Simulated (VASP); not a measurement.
# Sn (Fd-3m) in VASP: further runs

Sn is run at these levels: r2SCAN+D3(BJ), PBE, r2SCAN; tasks: single point.

Program: VASP 6.6.1. These are calculated values, not measurements. Logs are shortened: lines on timing, memory, paths and dates and some standing lists are left out, and cuts for length are marked.

### Step 1. The cell of the first run

It takes space group Fd-3m (No. 227, cubic). Conventional cell: a = 6.594 Å, b = 6.594 Å, c = 6.594 Å, α = 90.00°, β = 90.00°, γ = 90.00°. Within 3.8 Å of Sn (site symmetry -43m) lie 4 Sn at 2.86 Å.

### Step 2. Single point, r2SCAN+D3(BJ)

POSCAR

```
Sn
1.0
    0.0000000000      3.2967577782      3.2967577782
    3.2967577782      0.0000000000      3.2967577782
    3.2967577782      3.2967577782      0.0000000000
Sn
2
Direct
    0.7500000000      0.7500000000      0.7500000000
    0.5000000000      0.5000000000      0.5000000000
```

INCAR.step1

```
ALGO = Normal ; EDIFF = 1E-4
ENCUT = 520 ; GGA = PE
ISMEAR = -1 ; LASPH = T
LCHARG = F ; LREAL = F
LWAVE = T ; NBANDS = 21
NELM = 60 ; PREC = Accurate
SIGMA = 0.05
```

INCAR.step2

```
ALGO = Normal ; EDIFF = 1E-7
ENCUT = 520 ; ISIF = 2
ISMEAR = -1 ; ISTART = 1
IVDW = 12 ; LASPH = T
LCHARG = T ; LELF = T
LMIXTAU = T ; LREAL = F
LVHAR = T ; LWAVE = F
METAGGA = R2SCAN ; NBANDS = 21
NELM = 60 ; PREC = Accurate
SIGMA = 0.05 ; VDW_A1 = 0.49484001
VDW_A2 = 5.73083694 ; VDW_S6 = 1.0
VDW_S8 = 0.78981345
```

KPOINTS

```
k-points
0
Gamma
  7 7 7
```

Potentials or basis: VASP PAW PBE potentials, release 64 (Sn_d).

The run is started by

```console
> cat potpaw_PBE.64/Sn_d/POTCAR > POTCAR
> cp INCAR.step1 INCAR
> mpirun -np 1 vasp_std > vasp.out
> cp INCAR.step2 INCAR
> mpirun -np 1 vasp_std > vasp.out
```

OUTCAR:

```text
EDIFF = 1E-7
   ENCUT = 520
   ISIF = 2
   ISMEAR = -1
   ISTART = 1
   IVDW = 12
   LASPH = T
   LREAL = F
   METAGGA = R2SCAN
   NELM = 60
   PREC = Accurate
 IVDW          = 12

 ion  position               nearest neighbor table
   1  0.750  0.750  0.750-   2 2.86   2 2.86   2 2.86   2 2.86
   2  0.500  0.500  0.500-   1 2.86   1 2.86   1 2.86   1 2.86

  LATTYP: Found a face centered cubic cell.
 ALAT       =     6.5935155564

  Lattice vectors:

 A1 = (   0.0000000000,   3.2967577782,   3.2967577782)
 A2 = (   3.2967577782,   0.0000000000,   3.2967577782)
 A3 = (   3.2967577782,   3.2967577782,   0.0000000000)

Analysis of symmetry for initial positions (statically):
=====================================================================
 Subroutine PRICEL returns:
 Original cell was already a primitive cell.

 Routine SETGRP: Setting up the symmetry group for a
 face centered cubic supercell.

 Subroutine GETGRP returns: Found 48 space group operations
 (whereof 24 operations were pure point group operations)
 out of a pool of 48 trial point group operations.

The static configuration has the point symmetry T_d .
 The point group associated with its full space group is O_h .

Analysis of symmetry for dynamics (positions and initial velocities):
=====================================================================
 Subroutine PRICEL returns:
 Original cell was already a primitive cell.

 Routine SETGRP: Setting up the symmetry group for a
 face centered cubic supercell.

 Subroutine GETGRP returns: Found 48 space group operations
 (whereof 24 operations were pure point group operations)
 out of a pool of 48 trial point group operations.

The dynamic configuration has the point symmetry T_d .
 The point group associated with its full space group is O_h .

 Subroutine INISYM returns: Found 48 space group operations
 (whereof 24 operations are pure point group operations),
 and found     1 'primitive' translations

----------------------------------------------------------------------------------------

                                     Primitive cell

  volume of cell :      71.6624

[... 73 lines left out ...]
 SYSTEM =  unknown system
   PREC   = accura    normal or accurate (medium, high low for compatibility)
   ISTART =      1    job   : 0-new  1-cont  2-samecut
   ICHARG =      0    charge: 1-file 2-atom 10-const
   ISPIN  =      1    spin polarized calculation?
   LNONCOLLINEAR =      F non collinear calculations
   LSORBIT =      F    spin-orbit coupling
   LASPH  =      T    aspherical Exc in radial PAW
   ENCUT  =  520.0 eV  38.22 Ry    6.18 a.u.   8.67  8.67  8.67*2*pi/ulx,y,z
   NELM   =     60;   NELMIN=  2; NELMDL=  0     # of ELM steps
   EDIFF  = 0.1E-06   stopping-criterion for ELM
   LREAL  =      F    real-space projection
   EDIFFG = 0.1E-05   stopping-criterion for IOM
   NSW    =      0    number of steps for IOM
   IBRION =     -1    ionic relax: 0-MD 1-quasi-New 2-CG
   NFREE  =      0    steps in history (QN), initial steepest desc. (CG)
   ISIF   =      2    stress and relaxation
   ISYM   =      2    0-nonsym 1-usesym 2-fastsym
   POTIM  = 0.5000    time-step for ionic-motion
   TEBEG  =    0.0;   TEEND  =   0.0 temperature during run
   PSTRESS=    0.0 pullay stress
   NELECT =      28.0000    total number of electrons
   NUPDOWN=      -1.0000    fix difference up-down
   EMIN   =  10.00;   EMAX   =-10.00  energy-range for DOS
   EFERMI =   0.00;   METHOD = LEGACY
   ISMEAR =    -1;   SIGMA  =   0.05  broadening in eV -4-tet -1-fermi 0-gaus
   EFERMI_NEDOS =   21; number of points for ismear=-14 and -15
   IALGO  =     38    algorithm
   IMIX   =      4    mixing-type and parameters
     AMIX     =   0.40;   BMIX     =  1.00
     AMIX_MAG =   1.60;   BMIX_MAG =  1.00
  volume/ion in A,a.u.               =      35.83       241.80
  Fermi-wavevector in a.u.,A,eV,Ry     =   1.196824  2.261670 19.488834  1.432389
  Thomas-Fermi vector in A             =   2.332755
   LORBIT       =      0    0 simple, 1 ext, 2 COOP (PROOUT), +10 PAW based schemes
   METAGGA = R2SCAN    functional components
   LHFCALC =     F    Hartree Fock is set to
   AEXX    =    0.0000 exact exchange contribution
   IVDW    =    12    specifies the selected vdW correction
   LEPSILON=     F    determine dielectric tensor
   LRPA    =     F    only Hartree local field effects (RPA)
 non-spin polarized calculation
  energy-cutoff  :      520.00
  volume of cell :       71.66
 maximum number of plane-waves:      1948
   NGX = 17   NGY = 17   NGZ = 17

 number of electron      27.9999988 magnetization

 Free energy of the ion-electron system (eV)
  ---------------------------------------------------
  ext. energy  EPLUGINS =         0.00000000
  ---------------------------------------------------
  free energy    TOTEN  =       -49.47978377 eV

  energy without entropy =      -49.47824889  energy(sigma->0) =      -49.47901633

 E-fermi :   5.0571     XC(G=0):  -9.3662

 val. band max:        4.7450948414   @ k =   0.1429   0.0000   0.0000
 cond. band min:       5.0895250687   @ k =   0.0000   0.0000   0.0000
 fundamental gap:      0.3444302273
 Fermi energy:         5.0570550301

 k-point     1 :       0.0000    0.0000    0.0000
  band No.  band energies     occupation
      1     -17.2275      2.00000
      2     -17.2274      2.00000
      3     -17.2274      2.00000
      4     -17.1674      2.00000
      5     -17.1674      2.00000
      6     -16.8819      2.00000
[... 469 lines left out ...]
     20      14.0419      0.00000
     21      15.7846      0.00000

------------------------ aborting loop because EDIFF is reached ----------------------------------------

 Edisp (eV)   -0.27934

 E8    (eV) :    -0.1087

  FORCE on cell =-STRESS in cart. coord.  units (eV):
  Direction    XX          YY          ZZ          XY          YZ          ZX
  --------------------------------------------------------------------------------------
  -------------------------------------------------------------------------------------
  Total      -0.49669    -0.49669    -0.49669     0.00000     0.00000    -0.00000
  in kB     -11.10457   -11.10457   -11.10457     0.00000     0.00000    -0.00000
  external pressure =      -11.10 kB  Pullay stress =        0.00 kB

 VOLUME and BASIS-vectors are now :
 -----------------------------------------------------------------------------
  energy-cutoff  :      520.00
  volume of cell :       71.66
      direct lattice vectors                 reciprocal lattice vectors
     0.000000000  3.296757778  3.296757778    -0.151664160  0.151664160  0.151664160
     3.296757778  0.000000000  3.296757778     0.151664160 -0.151664160  0.151664160
     3.296757778  3.296757778  0.000000000     0.151664160  0.151664160 -0.151664160

 POSITION                                       TOTAL-FORCE (eV/Angst)
 -----------------------------------------------------------------------------------
      4.94514      4.94514      4.94514         0.000000      0.000000      0.000000
      3.29676      3.29676      3.29676        -0.000000     -0.000000     -0.000000
 -----------------------------------------------------------------------------------
    total drift:                                0.000000      0.000000      0.000000

  FREE ENERGIE OF THE ION-ELECTRON SYSTEM (eV)
  ---------------------------------------------------
  free  energy   TOTEN  =       -49.7591214830 eV

  energy  without entropy=      -49.7575866009  energy(sigma->0) =      -49.75835404
```

OUTCAR.step1:

```text
EDIFF = 1E-4
   ENCUT = 520
   GGA = PE
   ISMEAR = -1
   LASPH = T
   LREAL = F
[... 693 lines left out ...]
 -----------------------------------------------------------------------------------
      4.94514      4.94514      4.94514        -0.000000     -0.000000     -0.000000
      3.29676      3.29676      3.29676         0.000000      0.000000      0.000000
 -----------------------------------------------------------------------------------
    total drift:                                0.000000      0.000000      0.000000

  FREE ENERGIE OF THE ION-ELECTRON SYSTEM (eV)
  ---------------------------------------------------
  free  energy   TOTEN  =        -7.6710551615 eV

  energy  without entropy=       -7.6682424515  energy(sigma->0) =       -7.66964881
```

OSZICAR.step1:

```text
N       E                     dE             d eps       ncg     rms          rms(c)
DAV:   1     0.227504452825E+03    0.22750E+03   -0.14765E+04   840   0.191E+03
DAV:   2     0.169350211192E+02   -0.21057E+03   -0.20656E+03   850   0.443E+02
DAV:   3    -0.692787592587E+01   -0.23863E+02   -0.23740E+02   980   0.139E+02
DAV:   4    -0.769458111021E+01   -0.76671E+00   -0.76614E+00   950   0.283E+01
DAV:   5    -0.772138880127E+01   -0.26808E-01   -0.26807E-01  1223   0.511E+00    0.300E+00
DAV:   6    -0.768556340464E+01    0.35825E-01   -0.25071E-02  1125   0.197E+00    0.177E+00
DAV:   7    -0.766883369875E+01    0.16730E-01   -0.41951E-02   900   0.214E+00    0.161E-01
DAV:   8    -0.767064111652E+01   -0.18074E-02   -0.58917E-03   930   0.879E-01    0.469E-02
DAV:   9    -0.767102947815E+01   -0.38836E-03   -0.50322E-04   740   0.185E-01    0.139E-02
DAV:  10    -0.767105516147E+01   -0.25683E-04   -0.51441E-05   793   0.613E-02
   1 F= -.76710552E+01 E0= -.76696488E+01  d E =-.281271E-02
```

Wall time 1.8 min (1 thread of AMD EPYC 7R13 (Zen 3), shared host); peak memory 0.19 GiB.

What came out:

- Free energy: -49.7591 eV
- Pressure: -1.1 GPa
- Band gap on the k mesh: zero (filled and empty bands touch)
- Dispersion energy per atom: -0.140 eV

Caveat: the PAW data sets were made with another functional, which shifts forces and pressure a little; spin-orbit coupling is left out, which moves the levels of the heavy elements; pairwise dispersion overbinds metals, which lowers pressure and volume.

### Step 3. Single point, PBE

This run uses another cell than the first one, of 33.80 Å³/atom, 0.943 times its volume.

INCAR

```
PREC = Accurate
ENCUT = 520
EDIFF = 1E-7
ISMEAR = -1
SIGMA = 0.05
LREAL = False
LASPH = True
NELM = 100
ALGO = Fast
ISIF = 2
LWAVE = False
LCHARG = False
GGA = PE
NBANDS = 21
```

KPOINTS

```
Automatic mesh
0
Gamma
  13 13 13
```

POSCAR

```
Sn
1.0
    0.0000000000      3.2333428000      3.2333428000
    3.2333428000      0.0000000000      3.2333428000
    3.2333428000      3.2333428000      0.0000000000
Sn
2
Direct
    0.7500000000      0.7500000000      0.7500000000
    0.5000000000      0.5000000000      0.5000000000
```

Potentials or basis: VASP PAW PBE potentials, release 64 (Sn_d).

The run is started by

```console
> cat potpaw_PBE.64/Sn_d/POTCAR > POTCAR
> mpirun -np 1 vasp_std > vasp.out
```

Wall time 2.5 min (1 thread of AMD EPYC 7R13 (Zen 3), shared host); peak memory 0.23 GiB.

It converged, with:

| Item | Value |
| --- | --- |
| Free energy | -7.6278 eV |
| Pressure | 3.7 GPa |
| Band gap on the k mesh | zero (band 14 reaches 5.84 eV, above the bottom of band 15 at 5.78 eV) |

Levels at points of the mesh, in eV from the Fermi level:
```csv
k point,band 11,band 12,band 13,band 14,band 15,band 16,band 17,band 18
"(0.00, 0.00, 0.00)",-10.71,-0.60,0.05,0.05,0.05,2.13,2.13,2.13
```

Caveat: spin-orbit coupling is left out, which moves the levels of the heavy elements.

### Step 4. Single point, r2SCAN

This run uses another cell than the first one, of 32.45 Å³/atom, 0.906 times its volume.

POSCAR

```
Sn
1.0
    0.0000000000      3.1896436215      3.1896436215
    3.1896436215      0.0000000000      3.1896436215
    3.1896436215      3.1896436215      0.0000000000
Sn
2
Direct
    0.7500000000      0.7500000000      0.7500000000
    0.5000000000      0.5000000000      0.5000000000
```

INCAR.step1

```
SYSTEM = Sn
ALGO     = Normal         ! electronic algorithm
EDIFF    = 1E-4           ! SCF threshold, eV
ENCUT    = 520            ! plane-wave cutoff, eV
GGA      = PE             ! functional
ISMEAR   = -1             ! smearing method
LASPH    = .True.         ! aspherical terms in the spheres
LCHARG   = .False.        ! write CHGCAR
LREAL    = .False.        ! projectors in reciprocal space
LWAVE    = .True.         ! write WAVECAR
NBANDS   = 21             ! bands
NELM     = 100            ! most SCF steps
PREC     = Accurate       ! precision mode
SIGMA    = 0.05           ! smearing width, eV
```

INCAR.step2

```
SYSTEM = Sn
ALGO     = Normal         ! electronic algorithm
EDIFF    = 1E-6           ! SCF threshold, eV
ENCUT    = 520            ! plane-wave cutoff, eV
ISIF     = 2              ! what is computed and relaxed
ISMEAR   = -1             ! smearing method
ISTART   = 1            
LASPH    = .True.         ! aspherical terms in the spheres
LCHARG   = .True.         ! write CHGCAR
LELF     = .True.         ! ELF
LMIXTAU  = .True.       
LREAL    = .False.        ! projectors in reciprocal space
LVHAR    = .True.       
LWAVE    = .False.        ! write WAVECAR
METAGGA  = R2SCAN         ! meta-GGA
NBANDS   = 21             ! bands
NELM     = 100            ! most SCF steps
PREC     = Accurate       ! precision mode
SIGMA    = 0.05           ! smearing width, eV
```

KPOINTS

```
k-points
0
Gamma
  7 7 7
  0 0 0
```

The run is started by

```console
> cat potpaw_PBE.64/Sn_d/POTCAR > POTCAR
> cp INCAR.step1 INCAR
> mpirun -np 1 vasp_std > vasp.out
> cp INCAR.step2 INCAR
> mpirun -np 1 vasp_std > vasp.out
```

It took 67 s on 1 thread of AMD EPYC 9R45 (Zen 5), shared host; peak memory 0.18 GiB.

It converged, with:

* Free energy: -49.4008 eV
* Pressure: 4.6 GPa

Levels at points of the mesh, in eV from the Fermi level:
| k point | band 12 | band 13 | band 14 | band 15 | band 16 | band 17 |
| --- | --- | --- | --- | --- | --- | --- |
| (0.00, 0.00, 0.00) | -0.06 | -0.06 | -0.06 | -0.03 | 2.16 | 2.16 |

Caveat: the PAW data sets were made with another functional, which shifts forces and pressure a little; spin-orbit coupling is left out, which moves the levels of the heavy elements.

### Step 5. The runs side by side

```tsv
level	cell	k mesh	gap on the mesh (eV)	pressure (GPa)
r2SCAN+D3(BJ)	a = 4.662 Å, angles 60.0°, 2 atoms	7 × 7 × 7	none	-1.1
PBE	a = 4.573 Å, angles 60.0°, 2 atoms	13 × 13 × 13	none	3.7
r2SCAN	a = 4.511 Å, angles 60.0°, 2 atoms	7 × 7 × 7	-	4.6
```

Alike in all rows: task single point; potentials or basis VASP PAW PBE potentials, release 64 (Sn_d); no spin polarisation; cutoff (eV) 520; smearing fermi-dirac 0.05 eV.

Caveats: spin-orbit coupling is left out, which moves the levels of the heavy elements; the PAW data sets were made with another functional, which shifts forces and pressure a little (some runs); pairwise dispersion overbinds metals, which lowers pressure and volume (some runs).

Absolute energies hang on the potentials; compare differences alone.
